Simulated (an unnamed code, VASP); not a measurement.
**N in VASP and in the unnamed code**

```
CELL_PARAMETERS angstrom
3.62900 0.00000 0.00000
-1.81450 3.14281 0.00000
0.00000 0.00000 5.89000
ATOMIC_POSITIONS crystal
N 0.33333 0.66667 0.23302
N 0.66667 0.33333 0.75000
```

Alike in both runs: task single point; functional r2SCAN; k mesh 6 × 6 × 4; occupations gaussian, width 0.05 eV; collinear spin.

|  | VASP | unnamed code |
| --- | --- | --- |
| version | VASP 6.6.1 | unnamed code |
| potentials or method | VASP PAW PBE potentials, release 64 (N) | scalar-relativistic, plane waves, PAW |
| plane-wave cutoff (eV) | 520 | 500 |
| valence electrons in the cell | 10 | 10 |

VASP gave:

| Quantity | Value |
| --- | --- |
| gap on the k mesh at the Fermi level (eV) | 3.93 |
| least direct gap on the mesh (eV) | 3.93 |
| pressure (GPa) | 0.2 |
| rms of the force components (eV/Å) | 0.013 |
| net moment per atom (μB) | 3.00 |
| size of the moment on the site where the two differ most (μB) | 1.99 |

Problem. What did the unnamed code give for the same quantities?

Solution. gap on the k mesh at the Fermi level (eV): 3.92; least direct gap on the mesh (eV): 3.92; pressure (GPa): 0.3; rms of the force components (eV/Å): 0.013; net moment per atom (μB): 3.00; size of the moment on the site where the two differ most (μB): 2.90.

VASP's potentials were made for PBE, not for r2SCAN. Site moments also hang on the region over which each program counts them. Atom by atom the forces differ by 0.000 eV/Å (rms over components). The unnamed code's warnings: stability check not made.

Run times:

- unnamed code: 14 s of wall time on 1 thread of an Arm Neoverse V1, started by `dft run input.yaml --threads 1 --pin off --max-ram 2560MiB --backend cpu --events-out ev --progress --plain --runs-dir out`.

Each time is that of a single run on a host shared with other jobs, which can slow it. A time includes anything else that the run computed. The unnamed code was a development build.
